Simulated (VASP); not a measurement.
# InH2F3 in VASP: further runs

Runs on InH2F3. Level: PBE. Tasks: single point.

All numbers are computed with VASP 6.6.1; they aren't measurements. Logs are shortened: lines on timing, memory, paths and dates and some standing lists are left out, and cuts for length are marked.

### 1 The cell of the first run

The typed cell holds 6 atoms: a = 4.715 Å, b = 4.715 Å, c = 3.949 Å, α = 90.00°, β = 90.00°, γ = 120.00°.

The cell was built from a structure type or drawn by symmetry, and may not be a known phase.

### 2 Single point, PBE

Input file INCAR:

```
PREC = Accurate
ENCUT = 600
EDIFF = 1E-6
ISMEAR = 0
SIGMA = 0.15
LREAL = F
LASPH = T
NELM = 120
ALGO = Normal
ISIF = 2
LWAVE = F
LCHARG = T
GGA = PE
LELF = T
LVHAR = T
NBANDS = 27
GGA_COMPAT = F
```

Input file KPOINTS:

```
Automatic mesh
0
Gamma
  3 3 2
```

Input file POSCAR:

```
InH2F3
1.0
    4.7153375337      0.0000000000      0.0000000000
   -2.3576687669      4.0836020916      0.0000000000
    0.0000000000      0.0000000000      3.9489190547
In H F
1 2 3
Direct
    0.0000000000      0.0000000000      0.5000000000
    0.6666666667      0.3333333333      1.0007226119
    0.3333333333      0.6666666667     -0.0007226119
    0.5000000000      0.0000000000      0.0000000000
    0.5000000000      0.5000000000      0.0000000000
    0.0000000000      0.5000000000      0.0000000000
```

Potentials or basis: VASP PAW PBE potentials, release 64 (In_d, H, F).

The run is started by

```console
> cat potpaw_PBE.64/In_d/POTCAR potpaw_PBE.64/H/POTCAR potpaw_PBE.64/F/POTCAR > POTCAR
> mpirun -np 1 vasp_std > vasp.out
```

OUTCAR:

```text
PREC = Accurate
   ENCUT = 600
   EDIFF = 1E-6
   ISMEAR = 0
   LREAL = F
   LASPH = T
   NELM = 120
   ISIF = 2
   GGA = PE

 ion  position               nearest neighbor table
   1  0.000  0.000  0.500-
   2  0.667  0.333  0.001-   6 1.36   4 1.36   5 1.36
   3  0.333  0.667  0.999-   6 1.36   4 1.36   5 1.36
   4  0.500  0.000  0.000-   2 1.36   3 1.36
   5  0.500  0.500  0.000-   2 1.36   3 1.36
   6  0.000  0.500  0.000-   2 1.36   3 1.36

  LATTYP: Found a hexagonal cell.
 ALAT       =     4.7153375337
 C/A-ratio  =     0.8374626475

  Lattice vectors:

 A1 = (   4.7153375337,   0.0000000000,   0.0000000000)
 A2 = (  -2.3576687669,   4.0836020916,   0.0000000000)
 A3 = (   0.0000000000,   0.0000000000,   3.9489190547)

Analysis of symmetry for initial positions (statically):
=====================================================================
 Subroutine PRICEL returns:
 Original cell was already a primitive cell.

 Routine SETGRP: Setting up the symmetry group for a
 hexagonal supercell.

 Subroutine GETGRP returns: Found 12 space group operations
 (whereof 12 operations were pure point group operations)
 out of a pool of 24 trial point group operations.

The static configuration has the point symmetry D_3d.

Analysis of symmetry for dynamics (positions and initial velocities):
=====================================================================
 Subroutine PRICEL returns:
 Original cell was already a primitive cell.

 Routine SETGRP: Setting up the symmetry group for a
 hexagonal supercell.

 Subroutine GETGRP returns: Found 12 space group operations
 (whereof 12 operations were pure point group operations)
 out of a pool of 24 trial point group operations.

The dynamic configuration has the point symmetry D_3d.

 Subroutine INISYM returns: Found 12 space group operations
 (whereof 12 operations are pure point group operations),
 and found     1 'primitive' translations

----------------------------------------------------------------------------------------

                                     Primitive cell

  volume of cell :      76.0387

  direct lattice vectors                    reciprocal lattice vectors
     4.715337534  0.000000000  0.000000000     0.212073896  0.122440921  0.000000000
    -2.357668767  4.083602092  0.000000000     0.000000000  0.244881841  0.000000000
     0.000000000  0.000000000  3.948919055     0.000000000  0.000000000  0.253233856

  length of vectors
     4.715337534  4.715337534  3.948919055     0.244881841  0.244881841  0.253233856

  position of ions in fractional coordinates (direct lattice)
     0.000000000  0.000000000  0.500000000
     0.666666667  0.333333333  0.000722612
     0.333333333  0.666666667  0.999277388
     0.500000000  0.000000000  0.000000000
     0.500000000  0.500000000  0.000000000
     0.000000000  0.500000000  0.000000000

  ion indices of the primitive-cell ions
   primitive index   ion index
                 1           1
                 2           2
                 3           3
                 4           4
                 5           5
                 6           6

----------------------------------------------------------------------------------------

 KPOINTS: Automatic mesh

Automatic generation of k-mesh.
 Grid dimensions read from file:
 generate k-points for:    3    3    2

 Generating k-lattice:

  Cartesian coordinates                     Fractional coordinates (reciprocal lattice)
     0.070691299  0.040813640  0.000000000     0.333333333  0.000000000  0.000000000
     0.000000000  0.081627280  0.000000000     0.000000000  0.333333333  0.000000000
     0.000000000  0.000000000  0.126616928     0.000000000  0.000000000  0.500000000

  Length of vectors
     0.081627280  0.081627280  0.126616928

  Shift w.r.t. Gamma in fractional coordinates (k-lattice)
     0.000000000  0.000000000  0.000000000

 Subroutine IBZKPT returns following result:
 ===========================================

 Found      6 irreducible k-points:

 Following reciprocal coordinates:
            Coordinates               Weight
  0.000000  0.000000  0.000000      1.000000
  0.333333  0.000000  0.000000      6.000000
  0.333333  0.333333  0.000000      2.000000
  0.000000  0.000000  0.500000      1.000000
  0.333333  0.000000  0.500000      6.000000
  0.333333  0.333333  0.500000      2.000000
   k-points           NKPTS =      6   k-points in BZ     NKDIM =      6   number of bands    NBANDS=     27
   number of dos      NEDOS =    301   number of ions     NIONS =      6
   total plane-waves  NPLWV =  51200
   dimension x,y,z NGX =    40 NGY =   40 NGZ =   32
   dimension x,y,z NGXF=    80 NGYF=   80 NGZF=   64
   ions per type =               1   2   3
   NGX,Y,Z   is equivalent  to a cutoff of  14.10, 14.10, 13.47 a.u.
   NGXF,Y,Z  is equivalent  to a cutoff of  28.21, 28.21, 26.94 a.u.
 SYSTEM =  unknown system
   PREC   = accura    normal or accurate (medium, high low for compatibility)
   ISTART =      0    job   : 0-new  1-cont  2-samecut
   ICHARG =      2    charge: 1-file 2-atom 10-const
   ISPIN  =      1    spin polarized calculation?
   LNONCOLLINEAR =      F non collinear calculations
   LSORBIT =      F    spin-orbit coupling
   LASPH  =      T    aspherical Exc in radial PAW
   ENCUT  =  600.0 eV  44.10 Ry    6.64 a.u.   9.42  9.42  7.89*2*pi/ulx,y,z
   NELM   =    120;   NELMIN=  2; NELMDL= -5     # of ELM steps
   EDIFF  = 0.1E-05   stopping-criterion for ELM
   LREAL  =      F    real-space projection
   EDIFFG = 0.1E-04   stopping-criterion for IOM
   NSW    =      0    number of steps for IOM
   IBRION =     -1    ionic relax: 0-MD 1-quasi-New 2-CG
   NFREE  =      0    steps in history (QN), initial steepest desc. (CG)
   ISIF   =      2    stress and relaxation
   ISYM   =      2    0-nonsym 1-usesym 2-fastsym
   POTIM  = 0.5000    time-step for ionic-motion
   TEBEG  =    0.0;   TEEND  =   0.0 temperature during run
   PSTRESS=    0.0 pullay stress
   NELECT =      36.0000    total number of electrons
   NUPDOWN=      -1.0000    fix difference up-down
   EMIN   =  10.00;   EMAX   =-10.00  energy-range for DOS
   EFERMI =   0.00;   METHOD = LEGACY
   ISMEAR =     0;   SIGMA  =   0.15  broadening in eV -4-tet -1-fermi 0-gaus
   EFERMI_NEDOS =   21; number of points for ismear=-14 and -15
   IALGO  =     38    algorithm
   IMIX   =      4    mixing-type and parameters
     AMIX     =   0.40;   BMIX     =  1.00
     AMIX_MAG =   1.60;   BMIX_MAG =  1.00
  volume/ion in A,a.u.               =      12.67        85.52
  Fermi-wavevector in a.u.,A,eV,Ry     =   1.275942  2.411180 22.150657  1.628027
  Thomas-Fermi vector in A             =   2.408626
   LORBIT       =      0    0 simple, 1 ext, 2 COOP (PROOUT), +10 PAW based schemes
   GGA     = PE    functional components
   LHFCALC =     F    Hartree Fock is set to
   AEXX    =    0.0000 exact exchange contribution
   IVDW    =     0    specifies the selected vdW correction
   LEPSILON=     F    determine dielectric tensor
   LRPA    =     F    only Hartree local field effects (RPA)
 non-spin polarized calculation
 Gauss-broadening in eV      SIGMA  =   0.15
  energy-cutoff  :      600.00
  volume of cell :       76.04
 maximum number of plane-waves:      2571
 NGX is ok and might be reduce to    40
   NGX = 19   NGY = 19   NGZ = 15

 number of electron      36.0000009 magnetization

 Free energy of the ion-electron system (eV)
  ---------------------------------------------------
  ext. energy  EPLUGINS =         0.00000000
  ---------------------------------------------------
  free energy    TOTEN  =       -22.26135922 eV

  energy without entropy =      -22.26135922  energy(sigma->0) =      -22.26135922

 E-fermi :   1.3424     XC(G=0):  -8.7828

 val. band max:        0.6283588137   @ k =   0.0000   0.0000   0.5000
 cond. band min:       3.9184620395   @ k =   0.0000   0.0000   0.5000
 fundamental gap:      3.2901032257
 Fermi energy:         1.3423635832

 k-point     1 :       0.0000    0.0000    0.0000
  band No.  band energies     occupation
      1     -22.4362      2.00000
      2     -20.7321      2.00000
      3     -20.7321      2.00000
      4     -11.8754      2.00000
      5     -11.8386      2.00000
      6     -11.8386      2.00000
[... 19 lines left out ...]
     26      12.4800      0.00000
     27      14.6178      0.00000

 k-point     2 :       0.3333    0.0000    0.0000
  band No.  band energies     occupation
      1     -22.1279      2.00000
      2     -21.1626      2.00000
      3     -20.7391      2.00000
      4     -11.8736      2.00000
      5     -11.8409      2.00000
      6     -11.8366      2.00000
[... 19 lines left out ...]
     26      14.7176      0.00000
     27      15.3478      0.00000

 k-point     3 :       0.3333    0.3333    0.0000
  band No.  band energies     occupation
      1     -21.6714      2.00000
      2     -21.6714      2.00000
      3     -20.7493      2.00000
      4     -11.8712      2.00000
      5     -11.8394      2.00000
      6     -11.8394      2.00000
[... 19 lines left out ...]
     26      13.5794      0.00000
     27      15.6263      0.00000

 k-point     4 :       0.0000    0.0000    0.5000
  band No.  band energies     occupation
      1     -22.4184      2.00000
      2     -20.7238      2.00000
      3     -20.7238      2.00000
      4     -11.8460      2.00000
      5     -11.8460      2.00000
      6     -11.8434      2.00000
[... 19 lines left out ...]
     26      13.7545      0.00000
     27      14.2191      0.00000

 k-point     5 :       0.3333    0.0000    0.5000
  band No.  band energies     occupation
      1     -22.1141      2.00000
      2     -21.1523      2.00000
      3     -20.7321      2.00000
      4     -11.8463      2.00000
      5     -11.8359      2.00000
      6     -11.8354      2.00000
[... 19 lines left out ...]
     26      13.9051      0.00000
     27      14.6848      0.00000

 k-point     6 :       0.3333    0.3333    0.5000
  band No.  band energies     occupation
      1     -21.6610      2.00000
      2     -21.6610      2.00000
      3     -20.7406      2.00000
      4     -11.8379      2.00000
      5     -11.8379      2.00000
      6     -11.8251      2.00000
[... 19 lines left out ...]
     26      13.7223      0.00000
     27      13.7223      0.00000

------------------------ aborting loop because EDIFF is reached ----------------------------------------

  FORCE on cell =-STRESS in cart. coord.  units (eV):
  Direction    XX          YY          ZZ          XY          YZ          ZX
  --------------------------------------------------------------------------------------
  -------------------------------------------------------------------------------------
  Total        0.1525343      0.1525343     -0.1054909     -0.0000000      0.0000000      0.0000000
  in kB        3.2139839      3.2139839     -2.2227533     -0.0000000      0.0000000      0.0000000
  external PRESSURE =       1.4017381 kB  Pullay stress =       0.0000000 kB

 VOLUME and BASIS-vectors are now :
 -----------------------------------------------------------------------------
  energy-cutoff  :      600.00
  volume of cell :       76.04
      direct lattice vectors                 reciprocal lattice vectors
     4.715337534  0.000000000  0.000000000     0.212073896  0.122440921  0.000000000
    -2.357668767  4.083602092  0.000000000     0.000000000  0.244881841  0.000000000
     0.000000000  0.000000000  3.948919055     0.000000000  0.000000000  0.253233856

 POSITION                                       TOTAL-FORCE (eV/Angst)
 -----------------------------------------------------------------------------------
      0.00000      0.00000      1.97446        -0.000000      0.000000     -0.000000
      2.35767      1.36120      0.00285        -0.000000     -0.000000     -0.018425
     -0.00000      2.72240      3.94607         0.000000      0.000000      0.018425
      2.35767      0.00000      0.00000        -0.000000      0.000000     -0.000000
      1.17883      2.04180      0.00000        -0.000000      0.000000     -0.000000
     -1.17883      2.04180      0.00000        -0.000000      0.000000     -0.000000
 -----------------------------------------------------------------------------------
    total drift:                               -0.000000      0.000000     -0.000000

  FREE ENERGIE OF THE ION-ELECTRON SYSTEM (eV)
  ---------------------------------------------------
  free  energy   TOTEN  =       -22.2613592232 eV

  energy  without entropy=      -22.2613592232  energy(sigma->0) =      -22.26135922
```

Run time: 24 s. Hardware: 1 thread of Intel Xeon Platinum 8259CL at 2.50GHz (Skylake/Cascade Lake), shared host; peak memory 0.22 GiB.

What came out:

```
Free energy            : -22.2614 eV
Pressure               : 0.1 GPa
Largest force          : 0.018 eV/Å
Band gap on the k mesh : 3.29 eV
```

Forces on the atoms (eV/Å):
```
In   0.000  0.000  0.000
H    0.000  0.000 -0.018
H    0.000  0.000  0.018
F    0.000  0.000  0.000
F    0.000  0.000  0.000
F    0.000  0.000  0.000
```

Stress tensor (GPa, compression positive):
```
 0.32  0.00  0.00
 0.00  0.32  0.00
 0.00  0.00 -0.22
```

Caveat: the k points lie up to 0.80 Å⁻¹ apart; spin-orbit coupling is left out, which moves the levels of the heavy elements; an odd mesh through Γ misses points on the zone boundary, where band edges can lie.

### 3 Single point, PBE

This run uses another cell than the first one, of 9.59 Å³/atom.

Input file INCAR:

```
PREC     = Accurate       # precision mode
ENCUT    = 600            # plane-wave cutoff, eV
EDIFF    = 1E-6           # SCF threshold, eV
ISMEAR   = 0              # smearing method
SIGMA    = 0.15           # smearing width, eV
LREAL    = F              # projectors in reciprocal space
LASPH    = T              # aspherical terms in the spheres
NELM     = 120            # most SCF steps
ALGO     = Normal         # electronic algorithm
ISIF     = 2              # what is computed and relaxed
LWAVE    = F              # write WAVECAR
LCHARG   = T              # write CHGCAR
GGA      = PE             # functional
LELF     = T              # ELF
LVHAR    = T            
NBANDS   = 27             # bands
GGA_COMPAT= F
```

Input file KPOINTS:

```
Automatic mesh
0
Gamma
  3 3 4
```

Input file POSCAR:

```
InH2F3
1.0
    5.0662192835      0.0000000000      0.0000000000
   -2.5331096417      4.3874746006      0.0000000000
    0.0000000000      0.0000000000      2.5884283537
In H F
1 2 3
Direct
    0.0000000000      0.0000000000      0.0000000000
    0.3333333333      0.6666666667      0.0000000000
    0.6666666667      0.3333333333      0.0000000000
    0.5000000000      0.0000000000      0.5000000000
    0.5000000000      0.5000000000      0.5000000000
    0.0000000000      0.5000000000      0.5000000000
```

Potentials or basis: VASP PAW PBE potentials, release 64 (In_d, H, F).

The run is started by

```console
> cat potpaw_PBE.64/In_d/POTCAR potpaw_PBE.64/H/POTCAR potpaw_PBE.64/F/POTCAR > POTCAR
> mpirun -np 1 vasp_std > vasp.out
```

Wall time 27 s (1 thread of Intel Xeon Platinum 8259CL at 2.50GHz (Skylake/Cascade Lake), shared host); peak memory 0.19 GiB.

Results (log left out):

```
Free energy            : -17.1668 eV
Pressure               : -1.0 GPa
Band gap on the k mesh : zero (bands 18 and 19 overlap by 1.21 eV)
```

Stress tensor (GPa, compression positive):
```
-0.94  0.00  0.00
 0.00 -0.94  0.00
 0.00  0.00 -1.03
```

Levels at points of the mesh, in eV from the Fermi level:
```csv
k point,band 14,band 15,band 16,band 17,band 18,band 19,band 20,band 21,band 22,band 23
"(0.00, 0.00, 0.00)",-3.54,-3.10,-3.10,-3.10,-3.10,-0.91,3.00,4.39,4.39,9.77
"(0.00, 0.00, 0.50)",-4.94,-3.23,-2.81,-2.81,-0.90,-0.89,1.28,3.08,5.16,5.16
```

Caveat: the k points lie up to 0.61 Å⁻¹ apart, too coarse for converged energies and pressures of a metal; spin-orbit coupling is left out, which moves the levels of the heavy elements.

### 4 Single point, PBE

This run uses another cell than the first one, of 9.60 Å³/atom.

Input file INCAR:

```
ALGO = Normal
EDIFF = 1E-6
ENCUT = 600
GGA = PE
GGA_COMPAT = F
ISIF = 2
ISMEAR = 0
LASPH = T
LCHARG = F
LREAL = F
LWAVE = F
NBANDS = 27
NELM = 120
PREC = Accurate
SIGMA = 0.15
```

Input file KPOINTS:

```
k-points
0
Gamma
  3 3 4
```

Input file POSCAR:

```
InH2F3
1.0
    5.0701518516      0.0000000028      0.0000000000
   -2.5350759282      4.3908803031      0.0000000000
    0.0000000000      0.0000000000      2.5869418482
In H F
1 2 3
Direct
    0.0000000000      0.0000000000      0.5000000000
    0.3333333333      0.6666666667      0.5000000000
    0.6666666667      0.3333333333      0.5000000000
    0.0000000000      0.5000000000      0.0000000000
    0.5000000000      0.0000000000      0.0000000000
    0.5000000000      0.5000000000      0.0000000000
```

The run is started by

```console
> cat potpaw_PBE.64/In_d/POTCAR potpaw_PBE.64/H/POTCAR potpaw_PBE.64/F/POTCAR > POTCAR
> mpirun -np 1 vasp_std > vasp.out
```

It took 31 s on 1 thread of Intel Xeon Platinum 8259CL at 2.50GHz (Skylake/Cascade Lake), shared host; peak memory 0.2 GiB.

It converged, with:

```
Free energy            : -17.1667 eV
Pressure               : -1.0 GPa
Band gap on the k mesh : zero (bands 18 and 19 overlap by 1.22 eV)
```

Stress tensor (GPa, compression positive):
```
-1.09  0.00  0.00
 0.00 -1.09  0.00
 0.00  0.00 -0.90
```

Levels at points of the mesh, in eV from the Fermi level:
| k point | band 16 | band 17 | band 18 | band 19 | band 20 | band 21 |
| --- | --- | --- | --- | --- | --- | --- |
| (0.00, 0.00, 0.00) | -3.10 | -3.09 | -3.09 | -0.91 | 3.01 | 4.38 |
| (0.00, 0.00, 0.50) | -2.81 | -2.81 | -0.90 | -0.89 | 1.29 | 3.08 |

Caveat: the k points lie up to 0.61 Å⁻¹ apart, too coarse for converged energies and pressures of a metal; spin-orbit coupling is left out, which moves the levels of the heavy elements.

### 5 Summary

```tsv
cell	k mesh	gap on the mesh (eV)	pressure (GPa)
a = 4.715, b = 4.715, c = 3.949 Å, angles 90.0, 90.0, 120.0°, 6 atoms, atomic positions A	3 × 3 × 2	3.29	0.1
a = 5.066, b = 5.066, c = 2.588 Å, angles 90.0, 90.0, 120.0°, 6 atoms, atomic positions B	3 × 3 × 4	none	-1.0
a = 5.070, b = 5.070, c = 2.587 Å, angles 90.0, 90.0, 120.0°, 6 atoms, atomic positions B	3 × 3 × 4	none	-1.0
```

Alike in all rows: task single point; level PBE; potentials or basis VASP PAW PBE potentials, release 64 (In_d, H, F); no spin polarisation; cutoff (eV) 600; smearing gaussian 0.15 eV.

Caveats: all runs use coarse meshes; spin-orbit coupling is left out, which moves the levels of the heavy elements; an odd mesh through Γ misses points on the zone boundary, where band edges can lie (at least some runs).

Absolute energies hang on the potentials; compare differences alone.
